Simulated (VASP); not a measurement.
Wanted: the native input for a VASP 6.6.1 run.

```yaml
Task: single point
Functional: r2SCAN
Dispersion: rVV10
Potentials_or_basis: VASP PAW PBE potentials, release 64 (Ba_sv, Ti_sv, O)
Cutoff: 660 eV
k_mesh: 8 × 8 × 8
Occupations: gaussian, width 0.02 eV
Spin: no spin polarisation
Dipole_correction: no
Further_INCAR_settings: ALGO = Normal; EDIFF = 1e-06; NBANDS = 28
```

The system is BaTiO3.

```xyz
5
Lattice="3.9829 0.0000 0.0000 0.0000 3.9829 0.0000 0.0000 0.0000 3.9829" Properties=species:S:1:pos:R:3 pbc="T T T"
Ba    0.0000    0.0000    0.0000
Ti    1.9915    1.9915    1.9915
O     1.9915    1.9915    0.0000
O     0.0000    1.9915    1.9915
O     1.9915    0.0000    1.9915
```

The input as run:

POSCAR

```
BaTiO3
1.0
    3.9829293422      0.0000000000      0.0000000000
    0.0000000000      3.9829293422      0.0000000000
    0.0000000000      0.0000000000      3.9829293422
Ba Ti O
1 1 3
Direct
    0.0000000000      0.0000000000      0.0000000000
    0.5000000000      0.5000000000      0.5000000000
    0.5000000000      0.5000000000      0.0000000000
    0.0000000000      0.5000000000      0.5000000000
    0.5000000000      0.0000000000      0.5000000000
```

INCAR.step1

```
SYSTEM = BaTiO3
PREC = Accurate
ENCUT = 660
ISMEAR = 0
SIGMA = 0.02
LREAL = .False.
LASPH = .True.
NELM = 120
NBANDS = 28
GGA = PE
ALGO = Normal
EDIFF = 1E-5
LWAVE = .True.
LCHARG = .False.
GGA_COMPAT = .False.
```

INCAR.step2

```
SYSTEM = BaTiO3
PREC = Accurate
ENCUT = 660
EDIFF = 1E-6
ISMEAR = 0
SIGMA = 0.02
LREAL = .False.
LASPH = .True.
NELM = 120
ALGO = Normal
ISIF = 2
LWAVE = .False.
LCHARG = .False.
METAGGA = R2SCAN
LMIXTAU = .True.
LUSE_VDW = .True.
IVDW_NL = 2
BPARAM = 11.95
CPARAM = 0.0093
NBANDS = 28
ISTART = 1
GGA_COMPAT = .False.
```

KPOINTS

```
Automatic mesh
0
Gamma
  8 8 8
  0 0 0
```

Potentials or basis: VASP PAW PBE potentials, release 64 (Ba_sv, Ti_sv, O).

Run with:

```console
$ cat potpaw_PBE.64/Ba_sv/POTCAR potpaw_PBE.64/Ti_sv/POTCAR potpaw_PBE.64/O/POTCAR > POTCAR
$ cp INCAR.step1 INCAR
$ mpirun -np 1 vasp_std > vasp.out
$ cp INCAR.step2 INCAR
$ mpirun -np 1 vasp_std > vasp.out
```

Results of the run:

```
Pressure               : 2.1 GPa
Band gap on the k mesh : 2.17 eV (least direct gap 2.31 eV)
```

Caveat: the PAW data sets were made with another functional, which shifts forces and pressure a little; spin-orbit coupling is left out, which moves the levels of the heavy elements.

Run time: 6.7 min on 1 thread of Intel Xeon 8259CL, with other jobs on the host, peak memory 0.45 GiB.
